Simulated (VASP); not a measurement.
# CuAu (R-3m) in VASP: single point with LDA

Aim: the single point of CuAu with LDA.

All numbers are computed with VASP 6.6.1; they aren't measurements. Logs are shortened: lines on timing, memory, paths and dates and some standing lists are left out, and cuts for length are marked.

## 1. The cell of the first run

It takes space group R-3m (No. 166, trigonal). The conventional cell has a = 2.886 Å, b = 2.886 Å, c = 12.769 Å, α = 90.00°, β = 90.00°, γ = 120.00°. Within 3.6 Å of Cu (site symmetry -3m) lie 6 Au at 2.70 Å and 6 Cu at 2.89 Å. Within 3.6 Å of Au (site symmetry -3m) lie 6 Cu at 2.70 Å and 6 Au at 2.89 Å.

## 2. Single point, LDA

INCAR reads:

```
  ALGO = Normal
  EDIFF = 1E-6
  ENCUT = 600
  GGA_COMPAT = False
  ISIF = 2
  ISMEAR = 0
  LASPH = True
  LCHARG = True
  LELF = True
  LREAL = False
  LVHAR = True
  LWAVE = False
  NBANDS = 18
  NELM = 120
  PREC = Accurate
  SIGMA = 0.15
```

KPOINTS reads:

```
k-points
0
Gamma
  9 9 9
```

POSCAR reads:

```
CuAu
1.0
    1.4430568500      0.8331492600      4.2561707600
   -1.4430568500      0.8331492600      4.2561707600
    0.0000000000     -1.6662985200      4.2561707600
Cu Au
1 1
Direct
    0.5000000000      0.5000000000      0.5000000000
    0.0000000000      0.0000000000      0.0000000000
```

Potentials or basis: VASP PAW LDA potentials, release 64 (Cu, Au).

Run with:

```
cat potpaw_LDA.64/Cu/POTCAR potpaw_LDA.64/Au/POTCAR > POTCAR
mpirun -np 1 vasp_std > vasp.out
```

OUTCAR:

```text
EDIFF = 1E-6
   ENCUT = 600
   ISIF = 2
   ISMEAR = 0
   LASPH = True
   LREAL = False
   NELM = 120
   PREC = Accurate

 ion  position               nearest neighbor table
   1  0.500  0.500  0.500-   2 2.70   2 2.70   2 2.70   2 2.70   2 2.70   2 2.70
   2  0.000  0.000  0.000-   1 2.70   1 2.70   1 2.70   1 2.70   1 2.70   1 2.70

  LATTYP: Found a trigonal (rhomboedric) cell.
 ALAT       =     4.5707264521
 COS(alpha) =     0.8006453292

  Lattice vectors:

 A1 = (   1.4430568500,   0.8331492600,   4.2561707600)
 A2 = (  -1.4430568500,   0.8331492600,   4.2561707600)
 A3 = (   0.0000000000,  -1.6662985200,   4.2561707600)

Analysis of symmetry for initial positions (statically):
=====================================================================
 Subroutine PRICEL returns:
 Original cell was already a primitive cell.

 Routine SETGRP: Setting up the symmetry group for a
 trigonal (rhombohedral) supercell.

 Subroutine GETGRP returns: Found 12 space group operations
 (whereof 12 operations were pure point group operations)
 out of a pool of 12 trial point group operations.

The static configuration has the point symmetry D_3d.

Analysis of symmetry for dynamics (positions and initial velocities):
=====================================================================
 Subroutine PRICEL returns:
 Original cell was already a primitive cell.

 Routine SETGRP: Setting up the symmetry group for a
 trigonal (rhombohedral) supercell.

 Subroutine GETGRP returns: Found 12 space group operations
 (whereof 12 operations were pure point group operations)
 out of a pool of 12 trial point group operations.

The dynamic configuration has the point symmetry D_3d.

 Subroutine INISYM returns: Found 12 space group operations
 (whereof 12 operations are pure point group operations),
 and found     1 'primitive' translations

----------------------------------------------------------------------------------------

                                     Primitive cell

  volume of cell :      30.7027

  direct lattice vectors                    reciprocal lattice vectors
     1.443056850  0.833149260  4.256170760     0.346486696  0.200044187  0.078317660
    -1.443056850  0.833149260  4.256170760    -0.346486696  0.200044187  0.078317660
     0.000000000 -1.666298520  4.256170760     0.000000000 -0.400088375  0.078317660

  length of vectors
     4.570726452  4.570726452  4.570726452     0.407681693  0.407681693  0.407681694

  position of ions in fractional coordinates (direct lattice)
     0.500000000  0.500000000  0.500000000
     0.000000000  0.000000000  0.000000000

  ion indices of the primitive-cell ions
   primitive index   ion index
                 1           1
                 2           2

----------------------------------------------------------------------------------------

 KPOINTS: k-points

Automatic generation of k-mesh.
 Grid dimensions read from file:
 generate k-points for:    9    9    9

 Generating k-lattice:

  Cartesian coordinates                     Fractional coordinates (reciprocal lattice)
     0.038498522  0.022227132  0.008701962     0.111111111  0.000000000 -0.000000000
    -0.038498522  0.022227132  0.008701962     0.000000000  0.111111111 -0.000000000
     0.000000000 -0.044454264  0.008701962    -0.000000000 -0.000000000  0.111111111

  Length of vectors
     0.045297966  0.045297966  0.045297966

  Shift w.r.t. Gamma in fractional coordinates (k-lattice)
     0.000000000  0.000000000  0.000000000

 Subroutine IBZKPT returns following result:
 ===========================================

 Found     85 irreducible k-points:

 Following reciprocal coordinates:
            Coordinates               Weight
  0.000000  0.000000  0.000000      1.000000
  0.111111  0.000000 -0.000000      6.000000
  0.222222 -0.000000 -0.000000      6.000000
  0.333333 -0.000000 -0.000000      6.000000
  0.444444 -0.000000 -0.000000      6.000000
  0.111111  0.111111 -0.000000      6.000000
[... 16 lines left out ...]
 -0.333333  0.333333  0.000000      6.000000
  0.444444  0.444444  0.000000      6.000000
 [... further k-points ...]
   k-points           NKPTS =     85   k-points in BZ     NKDIM =     85   number of bands    NBANDS=     18
   number of dos      NEDOS =    301   number of ions     NIONS =      2
   total plane-waves  NPLWV =  64000
   dimension x,y,z NGX =    40 NGY =   40 NGZ =   40
   dimension x,y,z NGXF=    80 NGYF=   80 NGZF=   80
   ions per type =               1   1
   NGX,Y,Z   is equivalent  to a cutoff of  14.55, 14.55, 14.55 a.u.
   NGXF,Y,Z  is equivalent  to a cutoff of  29.10, 29.10, 29.10 a.u.
 SYSTEM =  unknown system
   PREC   = accura    normal or accurate (medium, high low for compatibility)
   ISTART =      0    job   : 0-new  1-cont  2-samecut
   ICHARG =      2    charge: 1-file 2-atom 10-const
   ISPIN  =      1    spin polarized calculation?
   LNONCOLLINEAR =      F non collinear calculations
   LSORBIT =      F    spin-orbit coupling
   LASPH  =      T    aspherical Exc in radial PAW
   ENCUT  =  600.0 eV  44.10 Ry    6.64 a.u.   9.13  9.13  9.13*2*pi/ulx,y,z
   NELM   =    120;   NELMIN=  2; NELMDL= -5     # of ELM steps
   EDIFF  = 0.1E-05   stopping-criterion for ELM
   LREAL  =      F    real-space projection
   EDIFFG = 0.1E-04   stopping-criterion for IOM
   NSW    =      0    number of steps for IOM
   IBRION =     -1    ionic relax: 0-MD 1-quasi-New 2-CG
   NFREE  =      0    steps in history (QN), initial steepest desc. (CG)
   ISIF   =      2    stress and relaxation
   ISYM   =      2    0-nonsym 1-usesym 2-fastsym
   POTIM  = 0.5000    time-step for ionic-motion
   TEBEG  =    0.0;   TEEND  =   0.0 temperature during run
   PSTRESS=    0.0 pullay stress
   NELECT =      22.0000    total number of electrons
   NUPDOWN=      -1.0000    fix difference up-down
   EMIN   =  10.00;   EMAX   =-10.00  energy-range for DOS
   EFERMI =   0.00;   METHOD = LEGACY
   ISMEAR =     0;   SIGMA  =   0.15  broadening in eV -4-tet -1-fermi 0-gaus
   EFERMI_NEDOS =   21; number of points for ismear=-14 and -15
   IALGO  =     38    algorithm
   IMIX   =      4    mixing-type and parameters
     AMIX     =   0.40;   BMIX     =  1.00
     AMIX_MAG =   1.60;   BMIX_MAG =  1.00
  volume/ion in A,a.u.               =      15.35       103.60
  Fermi-wavevector in a.u.,A,eV,Ry     =   1.464952  2.768359 29.199270  2.146086
  Thomas-Fermi vector in A             =   2.580867
   LORBIT       =      0    0 simple, 1 ext, 2 COOP (PROOUT), +10 PAW based schemes
   GGA     = CA    functional components
   LHFCALC =     F    Hartree Fock is set to
   AEXX    =    0.0000 exact exchange contribution
   IVDW    =     0    specifies the selected vdW correction
   LEPSILON=     F    determine dielectric tensor
   LRPA    =     F    only Hartree local field effects (RPA)
 non-spin polarized calculation
 Gauss-broadening in eV      SIGMA  =   0.15
  energy-cutoff  :      600.00
  volume of cell :       30.70
 maximum number of plane-waves:      1033
 NGX is ok and might be reduce to    40

 number of electron      21.9999997 magnetization

 Free energy of the ion-electron system (eV)
  ---------------------------------------------------
  ext. energy  EPLUGINS =         0.00000000
  ---------------------------------------------------
  free energy    TOTEN  =        -8.99587026 eV

  energy without entropy =       -8.98553315  energy(sigma->0) =       -8.99070170

 E-fermi :   7.8606     XC(G=0): -12.6526

 val. band max:        7.8527960967   @ k =  -0.3333  -0.4444   0.2222
 cond. band min:       7.9017200348   @ k =  -0.2222   0.3333   0.1111
 fundamental gap:      0.0489239381
 Fermi energy:         7.8605930319

 k-point     1 :       0.0000    0.0000    0.0000
  band No.  band energies     occupation
      1      -1.6326      2.00000
      2       1.3826      2.00000
      3       3.0378      2.00000
      4       3.0378      2.00000
      5       4.0419      2.00000
      6       4.0419      2.00000
[... 10 lines left out ...]
     17      25.2653      0.00000
     18      27.7810      0.00000

 k-point     2 :       0.1111    0.0000   -0.0000
  band No.  band energies     occupation
      1      -1.2553      2.00000
      2       1.5961      2.00000
      3       2.9005      2.00000
      4       3.2683      2.00000
      5       3.7561      2.00000
      6       4.0563      2.00000
[... 10 lines left out ...]
     17      24.6414      0.00000
     18      25.7991      0.00000

 k-point     3 :       0.2222   -0.0000   -0.0000
  band No.  band energies     occupation
      1      -0.2255      2.00000
      2       2.0065      2.00000
      3       2.8046      2.00000
      4       3.1098      2.00000
      5       3.8403      2.00000
      6       4.1458      2.00000
[... 10 lines left out ...]
     17      23.3778      0.00000
     18      24.8392      0.00000

 k-point     4 :       0.3333   -0.0000   -0.0000
  band No.  band energies     occupation
      1       0.8972      2.00000
      2       2.0705      2.00000
      3       2.6411      2.00000
      4       3.5216      2.00000
      5       4.0311      2.00000
      6       4.7058      2.00000
[... 375 lines left out ...]
      4       3.0777      2.00000
      5       3.6197      2.00000
      6       5.2742      2.00000
[... 10 lines left out ...]
     17      21.2592      0.00000
     18      22.2668      0.00000

 k-point    23 :      -0.3333    0.3333    0.0000
  band No.  band energies     occupation
      1       2.2176      2.00000
      2       2.6219      2.00000
      3       2.7982      2.00000
      4       2.9869      2.00000
      5       3.0129      2.00000
      6       5.0205      2.00000
[... 10 lines left out ...]
     17      19.4587      0.00000
     18      23.2579      0.00000

 k-point    24 :       0.4444    0.4444    0.0000
  band No.  band energies     occupation
      1       0.8682      2.00000
      2       1.5399      2.00000
      3       2.6284      2.00000
      4       3.5696      2.00000
      5       5.0776      2.00000
      6       5.5924      2.00000
[... 10 lines left out ...]
     17      23.6901      0.00000
     18      24.4581      0.00000

 [... further k-points ...]

------------------------ aborting loop because EDIFF is reached ----------------------------------------

  FORCE on cell =-STRESS in cart. coord.  units (eV):
  Direction    XX          YY          ZZ          XY          YZ          ZX
  --------------------------------------------------------------------------------------
  -------------------------------------------------------------------------------------
  Total       -2.5305013     -2.5305013     -2.0328964      0.0000000      0.0000000      0.0000000
  in kB     -132.0506686   -132.0506684   -106.0838525      0.0000000      0.0000000      0.0000000
  external PRESSURE =    -123.3950632 kB  Pullay stress =       0.0000000 kB

 VOLUME and BASIS-vectors are now :
 -----------------------------------------------------------------------------
  energy-cutoff  :      600.00
  volume of cell :       30.70
      direct lattice vectors                 reciprocal lattice vectors
     1.443056850  0.833149260  4.256170760     0.346486696  0.200044187  0.078317660
    -1.443056850  0.833149260  4.256170760    -0.346486696  0.200044187  0.078317660
     0.000000000 -1.666298520  4.256170760     0.000000000 -0.400088375  0.078317660

 POSITION                                       TOTAL-FORCE (eV/Angst)
 -----------------------------------------------------------------------------------
      0.00000      0.00000      6.38426         0.000000     -0.000000      0.000000
      0.00000      0.00000      0.00000        -0.000000      0.000000      0.000000
 -----------------------------------------------------------------------------------
    total drift:                               -0.000000      0.000000     -0.000000

  FREE ENERGIE OF THE ION-ELECTRON SYSTEM (eV)
  ---------------------------------------------------
  free  energy   TOTEN  =        -8.9958702636 eV

  energy  without entropy=       -8.9855331453  energy(sigma->0) =       -8.99070170
```

It took 2 min on 1 thread of Intel Xeon 8481C, shared host; peak memory 0.25 GiB.

What came out:

```
Free energy            : -8.9959 eV
Pressure               : -12.3 GPa
Band gap on the k mesh : zero (bands 11 and 12 overlap by 4.01 eV)
```

Levels at points of the mesh, in eV from the Fermi level:
| k point | band 8 | band 9 | band 10 | band 11 | band 12 | band 13 | band 14 | band 15 |
| --- | --- | --- | --- | --- | --- | --- | --- | --- |
| (0.00, 0.00, 0.00) | -2.26 | -2.26 | -1.64 | -1.64 | -0.13 | 4.51 | 14.50 | 15.80 |

Caveat: the cell stands under tension; spin-orbit coupling is left out, which moves the levels of the heavy elements.

The gap in the log of VASP goes by the Fermi energy; the results here count the filled bands.